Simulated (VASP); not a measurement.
# P (Im-3m) in VASP: notebook

P is run at these levels: PBEsol+D4; tasks: relaxation of cell and atoms, single point.

All numbers are computed with VASP 6.6.1; they aren't measurements. Logs are shortened: lines on timing, memory, paths and dates and some standing lists are left out, and cuts for length are marked.

### 1 The cell of the first run

Symmetry: Im-3m, No. 229, cubic system. The conventional cell has a = 2.392 Å, b = 2.392 Å, c = 2.392 Å, α = 90.00°, β = 90.00°, γ = 90.00°. P (site symmetry m-3m) has 14 P at 2.07 to 2.39 Å within 2.7 Å.

This isn't the form of P at room conditions, which is orthorhombic.

### 2 Relaxation of cell and atoms, PBEsol+D4, target pressure 400 GPa, at which the enthalpy is minimised

File INCAR:

```
SYSTEM = P
ALGO = Normal ; EDIFF = 1E-7
EDIFFG = -0.004 ; ENCUT = 500
GGA = PS ; GGA_COMPAT = .False.
IBRION = 2 ; ISIF = 3
ISMEAR = 0 ; IVDW = 13
LASPH = .True. ; LCHARG = .False.
LREAL = .False. ; LWAVE = .False.
NELM = 120 ; NELMIN = 4
NSW = 70 ; PREC = Accurate
PSTRESS = 4000.0 ; SIGMA = 0.1
```

File KPOINTS:

```
k-points
0
Gamma
  24 24 24
  0 0 0
```

File POSCAR:

```
P
1.0
   -1.1960999769      1.1960999769      1.1960999769
    1.1960999769     -1.1960999769      1.1960999769
    1.1960999769      1.1960999769     -1.1960999769
P
1
Direct
    0.0000000000      0.0000000000      0.0000000000
```

Potentials or basis: VASP PAW PBE potentials, release 64 (P).

Command:

```
> cat potpaw_PBE.64/P/POTCAR > POTCAR
> mpirun -np 1 vasp_std > vasp.out
```

OUTCAR:

```text
SYSTEM = P
   EDIFF = 1E-7
   EDIFFG = -0.004
   ENCUT = 500
   GGA = PS
   IBRION = 2
   ISIF = 3
   ISMEAR = 0
   IVDW = 13
   LASPH = .True.
   LREAL = .False.
   NELM = 120
   NELMIN = 4
   NSW = 70
   PREC = Accurate
   PSTRESS = 4000.0

 ion  position               nearest neighbor table
   1  0.000  0.000  0.000-

  LATTYP: Found a body centered cubic cell.
 ALAT       =     2.3921999538

  Lattice vectors:

 A1 = (  -1.1960999769,   1.1960999769,   1.1960999769)
 A2 = (   1.1960999769,  -1.1960999769,   1.1960999769)
 A3 = (   1.1960999769,   1.1960999769,  -1.1960999769)

Analysis of symmetry for initial positions (statically):
=====================================================================
 Subroutine PRICEL returns:
 Original cell was already a primitive cell.

 Routine SETGRP: Setting up the symmetry group for a
 body centered cubic supercell.

 Subroutine GETGRP returns: Found 48 space group operations
 (whereof 48 operations were pure point group operations)
 out of a pool of 48 trial point group operations.

The static configuration has the point symmetry O_h .

Analysis of symmetry for dynamics (positions and initial velocities):
=====================================================================
 Subroutine PRICEL returns:
 Original cell was already a primitive cell.

 Routine SETGRP: Setting up the symmetry group for a
 body centered cubic supercell.

 Subroutine GETGRP returns: Found 48 space group operations
 (whereof 48 operations were pure point group operations)
 out of a pool of 48 trial point group operations.

The dynamic configuration has the point symmetry O_h .

 Subroutine INISYM returns: Found 48 space group operations
 (whereof 48 operations are pure point group operations),
 and found     1 'primitive' translations

----------------------------------------------------------------------------------------

                                     Primitive cell

  volume of cell :       6.8448

  direct lattice vectors                    reciprocal lattice vectors
    -1.196099977  1.196099977  1.196099977     0.000000000  0.418025257  0.418025257
     1.196099977 -1.196099977  1.196099977     0.418025257  0.000000000  0.418025257
     1.196099977  1.196099977 -1.196099977     0.418025257  0.418025257  0.000000000

  length of vectors
     2.071705931  2.071705931  2.071705931     0.591176988  0.591176988  0.591176988

  position of ions in fractional coordinates (direct lattice)
     0.000000000  0.000000000  0.000000000

  ion indices of the primitive-cell ions
   primitive index   ion index
                 1           1

----------------------------------------------------------------------------------------

 KPOINTS: k-points

Automatic generation of k-mesh.
 Grid dimensions read from file:
 generate k-points for:   24   24   24

 Generating k-lattice:

  Cartesian coordinates                     Fractional coordinates (reciprocal lattice)
     0.000000000  0.017417719  0.017417719     0.041666667  0.000000000  0.000000000
     0.017417719  0.000000000  0.017417719     0.000000000  0.041666667  0.000000000
     0.017417719  0.017417719  0.000000000     0.000000000  0.000000000  0.041666667

  Length of vectors
     0.024632374  0.024632374  0.024632374

  Shift w.r.t. Gamma in fractional coordinates (k-lattice)
     0.000000000  0.000000000  0.000000000

 Subroutine IBZKPT returns following result:
 ===========================================

 Found    413 irreducible k-points:

 Following reciprocal coordinates:
            Coordinates               Weight
  0.000000  0.000000  0.000000      1.000000
  0.041667  0.000000  0.000000     12.000000
  0.083333  0.000000  0.000000     12.000000
  0.125000  0.000000  0.000000     12.000000
  0.166667  0.000000  0.000000     12.000000
  0.208333  0.000000  0.000000     12.000000
[... 16 lines left out ...]
  0.416667  0.041667  0.000000     48.000000
  0.458333  0.041667  0.000000     48.000000
 [... further k-points ...]
   k-points           NKPTS =    413   k-points in BZ     NKDIM =    413   number of bands    NBANDS=      6
   number of dos      NEDOS =    301   number of ions     NIONS =      1
   total plane-waves  NPLWV =   4096
   dimension x,y,z NGX =    16 NGY =   16 NGZ =   16
   dimension x,y,z NGXF=    32 NGYF=   32 NGZF=   32
   ions per type =               1
   NGX,Y,Z   is equivalent  to a cutoff of  12.84, 12.84, 12.84 a.u.
   NGXF,Y,Z  is equivalent  to a cutoff of  25.68, 25.68, 25.68 a.u.
 SYSTEM =  P
   PREC   = accura    normal or accurate (medium, high low for compatibility)
   ISTART =      0    job   : 0-new  1-cont  2-samecut
   ICHARG =      2    charge: 1-file 2-atom 10-const
   ISPIN  =      1    spin polarized calculation?
   LNONCOLLINEAR =      F non collinear calculations
   LSORBIT =      F    spin-orbit coupling
   LASPH  =      T    aspherical Exc in radial PAW
   ENCUT  =  500.0 eV  36.75 Ry    6.06 a.u.   3.78  3.78  3.78*2*pi/ulx,y,z
   NELM   =    120;   NELMIN=  4; NELMDL= -5     # of ELM steps
   EDIFF  = 0.1E-06   stopping-criterion for ELM
   LREAL  =      F    real-space projection
   EDIFFG = -.4E-02   stopping-criterion for IOM
   NSW    =     70    number of steps for IOM
   IBRION =      2    ionic relax: 0-MD 1-quasi-New 2-CG
   NFREE  =      1    steps in history (QN), initial steepest desc. (CG)
   ISIF   =      3    stress and relaxation
   ISYM   =      2    0-nonsym 1-usesym 2-fastsym
   POTIM  = 0.5000    time-step for ionic-motion
   TEBEG  =    0.0;   TEEND  =   0.0 temperature during run
   PSTRESS= 4000.0 pullay stress
   NELECT =       5.0000    total number of electrons
   NUPDOWN=      -1.0000    fix difference up-down
   EMIN   =  10.00;   EMAX   =-10.00  energy-range for DOS
   EFERMI =   0.00;   METHOD = LEGACY
   ISMEAR =     0;   SIGMA  =   0.10  broadening in eV -4-tet -1-fermi 0-gaus
   EFERMI_NEDOS =   21; number of points for ismear=-14 and -15
   IALGO  =     38    algorithm
   IMIX   =      4    mixing-type and parameters
     AMIX     =   0.40;   BMIX     =  1.00
     AMIX_MAG =   1.60;   BMIX_MAG =  1.00
  volume/ion in A,a.u.               =       6.84        46.19
  Fermi-wavevector in a.u.,A,eV,Ry     =   1.474384  2.786182 29.576466  2.173809
  Thomas-Fermi vector in A             =   2.589162
   LORBIT       =      0    0 simple, 1 ext, 2 COOP (PROOUT), +10 PAW based schemes
   GGA     = PS    functional components
   LHFCALC =     F    Hartree Fock is set to
   AEXX    =    0.0000 exact exchange contribution
   IVDW    =    13    specifies the selected vdW correction
   LEPSILON=     F    determine dielectric tensor
   LRPA    =     F    only Hartree local field effects (RPA)
 conjugate gradient relaxation of ions
 non-spin polarized calculation
 Gauss-broadening in eV      SIGMA  =   0.10
  energy-cutoff  :      500.00
  volume of cell :        6.84
 maximum number of plane-waves:       188
   NGX =  7   NGY =  7   NGZ =  7

--------------------------------------- Ionic step        1  -------------------------------------------

 number of electron       4.9999999 magnetization

 Free energy of the ion-electron system (eV)
  ---------------------------------------------------
  ext. energy  EPLUGINS =         0.00000000
  ---------------------------------------------------
  free energy    TOTEN  =        -1.58348540 eV

  energy without entropy =       -1.58209202  energy(sigma->0) =       -1.58278871

------------------------ aborting loop because EDIFF is reached ----------------------------------------

  DFT-D4 for vdW energy calculation

  Edisp (eV):   -0.54604

  FORCE on cell =-STRESS in cart. coord.  units (eV):
  Direction    XX          YY          ZZ          XY          YZ          ZX
  --------------------------------------------------------------------------------------
  -------------------------------------------------------------------------------------
  Total      12.76934    12.76934    12.76934     0.00000     0.00000     0.00000
  in kB    2988.93512  2988.93512  2988.93512     0.00000     0.00000     0.00000
  external pressure =    -1011.06 kB  Pullay stress =     4000.00 kB
[... 145 lines left out ...]
  enthalpy is  TOTEN    =        14.7772677919 eV   P V=       15.8235515025

--------------------------------------- Ionic step        5  -------------------------------------------

 number of electron       5.0000001 magnetization

 Free energy of the ion-electron system (eV)
  ---------------------------------------------------
  ext. energy  EPLUGINS =         0.00000000
  ---------------------------------------------------
  free energy    TOTEN  =        -0.34996040 eV

  energy without entropy =       -0.34885779  energy(sigma->0) =       -0.34940909

 E-fermi :  26.0711     XC(G=0): -15.4471

 val. band max:       26.0397360229   @ k =   0.2083   0.0417   0.0417
 cond. band min:      26.0858141976   @ k =   0.2083   0.2083   0.1250
 fundamental gap:      0.0460781747
 Fermi energy:        26.0711494433

 k-point     1 :       0.0000    0.0000    0.0000
  band No.  band energies     occupation
      1      -1.8851      2.00000
      2      41.0147      0.00000
      3      41.0147      0.00000
      4      41.0147      0.00000
      5      46.3156      0.00000
      6      46.3156      0.00000

 k-point     2 :       0.0417    0.0000    0.0000
  band No.  band energies     occupation
      1      -1.7942      2.00000
      2      40.1134      0.00000
      3      40.5877      0.00000
      4      40.6562      0.00000
      5      45.6100      0.00000
      6      46.3019      0.00000
[... 190 lines left out ...]
 k-point    24 :       0.4583    0.0417    0.0000
  band No.  band energies     occupation
      1       9.4962      2.00000
      2      12.4026      2.00000
      3      30.9321      0.00000
      4      33.5556      0.00000
      5      37.4970      0.00000
      6      40.9350      0.00000

 [... further k-points ...]

------------------------ aborting loop because EDIFF is reached ----------------------------------------

  DFT-D4 for vdW energy calculation

  Edisp (eV):   -0.58255

  FORCE on cell =-STRESS in cart. coord.  units (eV):
  Direction    XX          YY          ZZ          XY          YZ          ZX
  --------------------------------------------------------------------------------------
  -------------------------------------------------------------------------------------
  Total      15.71126    15.71126    15.71126     0.00000     0.00000    -0.00000
  in kB    4000.73343  4000.73343  4000.73343     0.00000     0.00000    -0.00000
  external pressure =        0.73 kB  Pullay stress =     4000.00 kB
[... 16 lines left out ...]
  FREE ENERGIE OF THE ION-ELECTRON SYSTEM (eV)
  ---------------------------------------------------
  free  energy   TOTEN  =        -0.9325062996 eV

  energy  without entropy=       -0.9314036916  energy(sigma->0) =       -0.93195500

  enthalpy is  TOTEN    =        14.7758691831 eV   P V=       15.7083754827

 reached required accuracy - stopping structural energy minimisation
```

Run time: 56 s. Hardware: 1 thread of Intel Xeon 8481C, shared host; peak memory 0.12 GiB.

Results:

```yaml
Free_energy: -0.9325 eV
Relaxed_volume: 6.29 Å³/atom
Relaxed_cell: a = 2.014 Å, b = 2.014 Å, c = 2.014 Å, α = 109.47°, β = 109.47°, γ = 109.47°
Space_group_after_relaxing_to_0.1_Å: Im-3m (No. 229)
Energy_change_on_relaxing_the_run_minimises_the_enthalpy: +1197.0 meV/atom
Ionic_steps: 5
Pressure_after_relaxing: 400.1 GPa
Band_gap_on_the_k_mesh: zero (an odd number of electrons rules out a gap without spin polarisation)
Dispersion_energy_per_atom: -0.583 eV
```

Step by step:
```csv
step,energy change (eV),largest force (eV/Å),pressure (GPa),volume (Å³)
1,0.0000,0.0000,298.89,6.84
2,20.5595,0.0000,2492.34,3.40
3,0.8614,0.0000,371.26,6.43
4,1.0832,0.0000,390.25,6.34
5,1.1970,0.0000,400.07,6.29
```

Final structure:
```cif
data_structure
_symmetry_space_group_name_H-M 'P 1'
_symmetry_Int_Tables_number 1
_cell_length_a 2.0143
_cell_length_b 2.0143
_cell_length_c 2.0143
_cell_angle_alpha 109.471
_cell_angle_beta 109.471
_cell_angle_gamma 109.471
_cell_volume 6.29
loop_
_atom_site_label
_atom_site_type_symbol
_atom_site_fract_x
_atom_site_fract_y
_atom_site_fract_z
_atom_site_occupancy
P1 P 0.00000 0.00000 0.00000 1
```

Levels at points of the mesh, in eV from the Fermi level:
```
           k point  band 1  band 2  band 3  band 4  band 5  band 6
(0.00, 0.00, 0.00)  -27.96   14.94   14.94   14.94   20.24   20.24
(0.50, 0.00, 0.00)  -16.23  -14.18    5.93    7.47   10.88   14.11
(0.50, 0.50, 0.50)   -4.54   -4.54   -4.54   -3.47   -3.47    6.77
```

Caveat: the cell is relaxed towards a set pressure, so the run minimises the enthalpy, not the energy; the PAW data sets were made with another functional, which shifts forces and pressure a little; an odd number of electrons without spin polarisation forces a metal; a magnetic or distorted state may lie lower.

### 3 Relaxation of cell and atoms, PBEsol+D4, target pressure 400 GPa, at which the enthalpy is minimised

This run uses another cell than the first one, of 6.30 Å³/atom.

File INCAR:

```
  ALGO = Normal
  EDIFF = 1E-7
  EDIFFG = -0.004
  ENCUT = 500
  GGA = PS
  GGA_COMPAT = F
  IBRION = 2
  ISIF = 3
  ISMEAR = 0
  IVDW = 13
  LASPH = T
  LCHARG = F
  LREAL = F
  LWAVE = F
  NELM = 120
  NELMIN = 4
  NSW = 70
  PREC = Accurate
  PSTRESS = 4000.0
  SIGMA = 0.1
```

File KPOINTS:

```
k-points
0
Gamma
  24 24 24
```

File POSCAR:

```
P
1.0
   -1.1636578250      1.1636578250      1.1636578250
    1.1636578250     -1.1636578250      1.1636578250
    1.1636578250      1.1636578250     -1.1636578250
P
1
Direct
    0.0000000000      0.0000000000      0.0000000000
```

Potentials or basis: VASP PAW PBE potentials, release 64 (P).

Command:

```
> cat potpaw_PBE.64/P/POTCAR > POTCAR
> mpirun -np 1 vasp_std > vasp.out
```

It took 34 s on 1 thread of AMD EPYC 7R43 (Zen 3), shared host; peak memory 0.09 GiB.

Results (log left out):

- Free energy: -0.9333 eV
- Relaxed volume: 6.29 Å³/atom
- Relaxed cell: a = 2.014 Å, b = 2.014 Å, c = 2.014 Å, α = 109.47°, β = 109.47°, γ = 109.47°
- Space group after relaxing (to 0.1 Å): Im-3m (No. 229)
- Energy change on relaxing (the run minimises the enthalpy): +25.7 meV/atom
- Ionic steps: 3
- Pressure after relaxing: 400.0 GPa
- Band gap on the k mesh: zero (an odd number of electrons rules out a gap without spin polarisation)
- Dispersion energy per atom: -0.583 eV

The path:
| step | energy change (eV) | largest force (eV/Å) | pressure (GPa) | volume (Å³) |
| --- | --- | --- | --- | --- |
| 1 | 0.0000 | 0.0000 | 397.74 | 6.30 |
| 2 | 0.2045 | 0.0000 | 415.37 | 6.22 |
| 3 | 0.0257 | 0.0000 | 399.96 | 6.29 |

Final structure:
```
P
1.0
    -1.16302    1.16302    1.16302
     1.16302   -1.16302    1.16302
     1.16302    1.16302   -1.16302
P
1
Direct
  0.00000 0.00000 0.00000
```

Levels at points of the mesh, in eV from the Fermi level:
```tsv
k point	band 1	band 2	band 3	band 4	band 5	band 6
(0.00, 0.00, 0.00)	-27.95	14.94	14.94	14.94	20.24	20.24
(0.50, 0.00, 0.00)	-16.23	-14.18	5.93	7.46	10.88	14.11
(0.50, 0.50, 0.50)	-4.54	-4.54	-4.54	-3.47	-3.47	6.77
```

Caveat: the cell is relaxed towards a set pressure, so the run minimises the enthalpy, not the energy; the PAW data sets were made with another functional, which shifts forces and pressure a little; an odd number of electrons without spin polarisation forces a metal; a magnetic or distorted state may lie lower.

### 4 Single point, PBEsol+D4

This run uses another cell than the first one, of 13.26 Å³/atom.

File INCAR:

```
SYSTEM = P
PREC = Accurate ; ENCUT = 500
EDIFF = 1E-6 ; ISMEAR = 0
SIGMA = 0.1 ; LREAL = .False.
LASPH = .True. ; NELM = 120
ALGO = Normal ; ISIF = 2
LWAVE = .False. ; LCHARG = .False.
GGA = PS ; IVDW = 13
NBANDS = 8 ; GGA_COMPAT = .False.
```

File KPOINTS:

```
Automatic mesh
0
Gamma
  24 24 24
  0 0 0
```

File POSCAR:

```
P
1.0
   -1.4909764175      1.4909764175      1.4909764175
    1.4909764175     -1.4909764175      1.4909764175
    1.4909764175      1.4909764175     -1.4909764175
P
1
Direct
    0.0000000000      0.0000000000      0.0000000000
```

Command:

```
> cat potpaw_PBE.64/P/POTCAR > POTCAR
> mpirun -np 1 vasp_std > vasp.out
```

It took 32 s on 1 thread of Intel Xeon 8481C, shared host; peak memory 0.15 GiB.

It converged, with:

```yaml
Free_energy: -5.5269 eV
Pressure: 0.2 GPa
Band_gap_on_the_k_mesh: zero (an odd number of electrons rules out a gap without spin polarisation)
Dispersion_energy_per_atom: -0.311 eV
```

Levels at points of the mesh, in eV from the Fermi level:
| k point | band 1 | band 2 | band 3 | band 4 | band 5 | band 6 | band 7 |
| --- | --- | --- | --- | --- | --- | --- | --- |
| (0.00, 0.00, 0.00) | -17.22 | 7.90 | 7.90 | 7.90 | 12.23 | 12.23 | 12.23 |
| (0.50, 0.00, 0.00) | -10.19 | -8.48 | 2.72 | 5.67 | 7.29 | 8.50 | 20.13 |
| (0.50, 0.50, 0.50) | -3.61 | -2.79 | -2.79 | -2.79 | 1.99 | 1.99 | 24.56 |

Caveat: the PAW data sets were made with another functional, which shifts forces and pressure a little; an odd number of electrons without spin polarisation forces a metal; a magnetic or distorted state may lie lower.

### 5 Summary

| task | cell | gap on the mesh (eV) | pressure (GPa) |
| --- | --- | --- | --- |
| relaxation of cell and atoms | relaxed to 400 GPa from a = 2.072 Å, angles 109.5°, 1 atom | none | 400.1 |
| relaxation of cell and atoms | relaxed to 400 GPa from a = 2.016 Å, angles 109.5°, 1 atom | none | 400.0 |
| single point | a = 2.582 Å, angles 109.5°, 1 atom | none | 0.2 |

Alike in all rows: level PBEsol+D4; potentials or basis VASP PAW PBE potentials, release 64 (P); no spin polarisation; k mesh 24 × 24 × 24; cutoff (eV) 500; smearing gaussian 0.1 eV.

Caveats: the PAW data sets were made with another functional, which shifts forces and pressure a little; an odd number of electrons without spin polarisation forces a metal; a magnetic or distorted state may lie lower; the cell is relaxed towards a set pressure, so the run minimises the enthalpy, not the energy (at least some runs).

Absolute energies hang on the potentials; compare differences alone.

The gap in the log of VASP goes by the Fermi energy; the results here count the filled bands.